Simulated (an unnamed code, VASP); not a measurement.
One calculation of GeCl5, two programs

Contents of INCAR:

```
PREC = Accurate
ENCUT = 600
EDIFF = 1E-7
ISMEAR = 0
SIGMA = 0.1
LREAL = False
LASPH = True
NELM = 100
ALGO = Normal
ISIF = 3
LWAVE = False
LCHARG = False
GGA = PE
IBRION = 2
NSW = 90
EDIFFG = -0.04
```

KPOINTS

```
regular mesh
0
Gamma
  6 6 2
```

The input POSCAR:

```
GeCl5
1.0
    3.7298734490      0.0000000000      0.0000000000
   -1.8649367245      3.2301651597      0.0000000000
    0.0000000000      0.0000000000     13.8382315598
Ge Cl
1 5
Direct
    0.0000000000      0.0000000000      0.0000000000
    0.6666666667      0.3333333333      0.1197252068
    0.0000000000      0.0000000000      0.3680279538
    0.6666666667      0.3333333333      0.5000000000
    0.0000000000      0.0000000000      0.6319720462
    0.6666666667      0.3333333333      0.8802747932
```

Input for the unnamed code:

```yaml
crystal:
  lattice:
    - [3.729873449, 0.0, 0.0]
    - [-1.8649367245, 3.2301651597, 0.0]
    - [0.0, 0.0, 13.8382315598]
  atoms:
    - { symbol: Ge, position: [0.0, 0.0, 0.0] }
    - { symbol: Cl, position: [0.6666666667, 0.3333333333, 0.1197252068] }
    - { symbol: Cl, position: [0.0, 0.0, 0.3680279538] }
    - { symbol: Cl, position: [0.6666666667, 0.3333333333, 0.5] }
    - { symbol: Cl, position: [0.0, 0.0, 0.6319720462] }
    - { symbol: Cl, position: [0.6666666667, 0.3333333333, 0.8802747932] }
basis:
  ecutwfc: 420
kpoints:
  mp_grid: { grid: [6, 6, 2] }
hamiltonian:
  xc: pbe
scf:
  occupations: { method: gaussian, width: 0.1 }
  lower_state_search: "off"
output:
  forces: true
  stress: true
  eigenvalues: true
relax:
  adjacent_minimum: "off"
  f_tol: 0.04
  max_steps: 70
  cell: { stress_tol: 0.4 }
```

Change from the starting cell: species swapped into the Li5Mg type (P-6m2, No. 187).

Alike in both runs: task relaxation of cell and atoms; functional PBE; k mesh 6 × 6 × 2; occupations gaussian, width 0.1 eV; no spin polarisation.

|  | VASP | unnamed code |
| --- | --- | --- |
| version | VASP 6.6.1 | unnamed code |
| potentials or method | VASP PAW PBE potentials, release 64 (Ge_d, Cl) | scalar-relativistic, plane waves, PAW |
| plane-wave cutoff (eV) | 600 | 420 |
| valence electrons in the cell | 49 | 49 |

|  | VASP | unnamed code | unnamed code less VASP |
| --- | --- | --- | --- |
| gap on the k mesh at the Fermi level, each at its own relaxed structure (eV) | none | none | - |
| relaxed volume (Å³/atom) | 27.79 | 27.79 | 0.000 |
| relaxed length of the cell vector where the two differ most in proportion (Å) | 3.730 | 3.730 | 0.0000 |

A gap of «none» marks a metal or a gap that the smearing closes.

Noted on VASP's run: the relaxation stopped at its first step, so nothing moved.

How long it took:

- unnamed code: 27 s of wall time on 1 thread of an Intel Xeon at 2.5 GHz (Skylake/Cascade Lake), started by `dft run input.yaml --threads 1 --pin off --max-ram 2560MiB --backend cpu --events-out ev --progress --plain --runs-dir out`.

Each time is that of a single run on a host shared with other jobs, which can slow it. The unnamed code's time covers its whole relaxation, of 2 steps. The unnamed code was a development build. These times show the scale of the cost.
